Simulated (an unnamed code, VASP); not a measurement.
## One calculation of GaN, two programs

```
Ga N
1.0
     3.18302    0.00000    0.00000
    -1.59151    2.75658    0.00000
     0.00000    0.00000    5.18928
Ga N
2 2
Direct
  0.33333 0.66667 0.99924
  0.66667 0.33333 0.49924
  0.33333 0.66667 0.37576
  0.66667 0.33333 0.87576
```

Change from the starting cell: volume scaled by 1.030, atoms relaxed by PAW.

Alike in both runs: functional LDA; k mesh 6 × 6 × 4; no spin polarisation.

The unnamed code relaxed the structure, and its values are those at the end. VASP's run is a single point on that final structure, the one shown.

```csv
,VASP,unnamed code
version,VASP 6.6.1,unnamed code
potentials or method,"VASP PAW LDA potentials, release 64 (Ga_d, N)","PAW with the unnamed code's default frozen-core files, scalar-relativistic"
plane-wave cutoff (eV),520,420
occupations,"gaussian, width 0.01 eV",fixed
valence electrons in the cell,36,36
```

```tsv
	VASP	unnamed code	unnamed code less VASP
pressure (GPa)	-4.6	-5.6	-0.99
```

LDA's correlation is that of Perdew and Zunger in VASP and of Perdew and Wang (1992) in the unnamed code. The unnamed code's warnings: stress scf threshold loose.

How long it took:

|  | unnamed code | VASP |
| --- | --- | --- |
| wall time | 3.7 s | not given |
| run on | 1 thread | 1 core |
| processor | Arm Neoverse V2 | Intel Xeon 6975P-C (Granite Rapids) |
| launch command | `dft run input.yaml --threads 1 --pin off --max-ram 3072MiB --backend cpu --events-out ev --progress --plain --runs-dir out` | `mpirun -np 1 vasp_std > vasp.out` |

Each run was timed once on a shared host, so it is rough. The unnamed code's time covers its whole relaxation, of 3 steps. The unnamed code was a development build.
